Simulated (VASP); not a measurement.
AlP, 2 atoms in the cell. It takes space group I-4m2 (No. 119, tetragonal). The conventional cell has a = 3.707 Å, b = 3.707 Å, c = 5.138 Å, α = 90.00°, β = 90.00°, γ = 90.00°. Within 3.0 Å of Al (site symmetry -4m2) lie 4 P at 2.25 Å. P (site symmetry -4m2) has 4 Al at 2.25 Å within 3.0 Å. 

| Property | Result |
| --- | --- |
| Program | VASP 6.6.1 |
| Task | single point |
| Functional | LDA |
| Potentials or basis | VASP PAW LDA potentials, release 64 (Al, P) |
| Cutoff | 500 eV |
| k mesh | 10 × 10 × 10 |
| Occupations | gaussian, width 0.05 eV |
| Spin | no spin polarisation |
| Dipole correction | no |
| Further INCAR settings | ALGO = Normal; EDIFF = 1e-06; NBANDS = 11 |

Potentials or basis: VASP PAW LDA potentials, release 64 (Al, P).

Command:

```bash
$ cat potpaw_LDA.64/Al/POTCAR potpaw_LDA.64/P/POTCAR > POTCAR
$ mpirun -np 1 vasp_std > vasp.out
```

Hardware: 1 thread of Intel(R) Xeon(R) 6975P-C (Granite Rapids), with other jobs on the host.

How long does it take, and how much memory?

It took 18 s on 1 thread of Intel(R) Xeon(R) 6975P-C (Granite Rapids), with other jobs on the host, peak memory 0.15 GiB. Counts: scf iterations 12, k points 102.
